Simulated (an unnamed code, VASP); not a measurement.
**Al: VASP beside the unnamed code**

INCAR

```
SYSTEM = Al
PREC = Accurate ; ENCUT = 600
EDIFF = 1E-7 ; ISMEAR = 0
SIGMA = 0.1 ; LREAL = .False.
LASPH = .True. ; NELM = 80
ALGO = Normal ; ISIF = 3
LWAVE = .False. ; LCHARG = .False.
GGA = PE ; IBRION = 2
NSW = 90 ; EDIFFG = -0.04
```

File KPOINTS:

```
regular mesh
0
Gamma
  4 4 4
  0 0 0
```

POSCAR

```
Al
1.0
    4.5688542100      0.0000000000      0.0000000000
    0.0000000000      4.5688542100      0.0000000000
    0.0000000000      0.0000000000      4.5688542100
Al
6
Direct
    0.2500000000      0.0000000000      0.5000000000
    0.7500000000      0.0000000000      0.5000000000
    0.5000000000      0.2500000000      0.0000000000
    0.5000000000      0.7500000000      0.0000000000
    0.0000000000      0.5000000000      0.2500000000
    0.0000000000      0.5000000000      0.7500000000
```

Input for the unnamed code:

```yaml
crystal:
  lattice:
    - [4.56885421, 0.0, 0.0]
    - [0.0, 4.56885421, 0.0]
    - [0.0, 0.0, 4.56885421]
  atoms:
    - { symbol: Al, position: [0.25, 0.0, 0.5] }
    - { symbol: Al, position: [0.75, 0.0, 0.5] }
    - { symbol: Al, position: [0.5, 0.25, 0.0] }
    - { symbol: Al, position: [0.5, 0.75, 0.0] }
    - { symbol: Al, position: [0.0, 0.5, 0.25] }
    - { symbol: Al, position: [0.0, 0.5, 0.75] }
basis:
  ecutwfc: 420
kpoints:
  mp_grid: { grid: [4, 4, 4] }
hamiltonian:
  xc: pbe
scf:
  occupations: { method: gaussian, width: 0.1 }
  lower_state_search: "off"
output:
  forces: true
  stress: true
  eigenvalues: true
relax:
  adjacent_minimum: "off"
  f_tol: 0.04
  max_steps: 70
  cell: { stress_tol: 0.4 }
```

Alike in both runs: task relaxation of cell and atoms; functional PBE; k mesh 4 × 4 × 4; occupations gaussian, width 0.1 eV; no spin polarisation.

```csv
,VASP,unnamed code
version,VASP 6.6.1,unnamed code
potentials or method,"VASP PAW PBE potentials, release 64 (Al), cutoff 600 eV","scalar-relativistic, plane waves, PAW"
valence electrons in the cell,18,18
```

VASP gave:

* gap on the k mesh at the Fermi level, each at its own relaxed structure (eV): none
* relaxed volume (Å³/atom): 20.74
* relaxed cell length with the largest relative difference (Å): 4.992

**Question.** Estimate the unnamed code's values.

**Answer.** gap on the k mesh at the Fermi level, each at its own relaxed structure (eV): none; relaxed volume (Å³/atom): 20.78; relaxed cell length with the largest relative difference (Å): 4.996.

A gap of «none» marks a metal or a gap that the smearing closes.

Noted on VASP's run: the volume moved by over 15 %.

Cost of the runs:

- unnamed code: 3 s of wall time on 1 thread of an Intel Xeon 6975P-C (Granite Rapids), started by `dft run input.yaml --threads 1 --pin off --max-ram 2048MiB --backend cpu --events-out ev --progress --plain --runs-dir out`.

Each time is that of a single run on a shared host, so it is rough. The unnamed code's time covers its whole relaxation, of 5 steps. The unnamed code was a development build. These times show the scale of the cost.
